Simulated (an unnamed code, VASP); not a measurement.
**Two plane-wave programs on Ge**

```xyz
2
Lattice="0.0000 2.7451 2.9420 2.7451 0.0000 2.9420 2.7451 2.7451 0.0000" Properties=species:S:1:pos:R:3 pbc="T T T"
Ge    2.6970    2.7451    2.9420
Ge    4.1657    4.1176    4.4130
```

Change from the starting cell: mode 4 frozen in at -0.049 Å, strain +e along z and -e/2 along x and y +0.0467.

Alike in both runs: task single point; functional LDA; k mesh 14 × 14 × 14; occupations gaussian, width 0.15 eV; no spin polarisation.

```csv
,VASP,unnamed code
version,VASP 6.6.1,unnamed code
potentials or method,"VASP PAW LDA potentials, release 64 (Ge_d)","scalar-relativistic, plane waves, PAW"
plane-wave cutoff (eV),520,420
valence electrons in the cell,28,28
```

```tsv
	VASP	unnamed code	unnamed code less VASP
gap on the k mesh at the Fermi level (eV)	none	none	-
pressure (GPa)	0.7	0.4	-0.21
traceless stress, the component that is largest in VASP (GPa)	-3.56	-3.56	0.000
rms of the force components (eV/Å)	0.607	0.602	-0.0044
```

The unnamed code warns that its potentials were made for another functional, while VASP's fit it. LDA's correlation is that of Perdew and Zunger in VASP and of Perdew and Wang (1992) in the unnamed code. Atom by atom the forces differ by 0.004 eV/Å (rms over components). A gap of «none» marks a metal or a gap that the smearing closes.

Run times:

- unnamed code: 13 s of wall time on 1 thread of an AMD EPYC 9R45 (Zen 5), started by `dft run input.yaml --threads 1 --pin off --max-ram 2048MiB --backend cpu --events-out ev --progress --plain --runs-dir out`.

Each run was timed once on a shared host, so it is rough. A time includes anything else that the run computed. The unnamed code was a development build. These times show the scale of the cost.
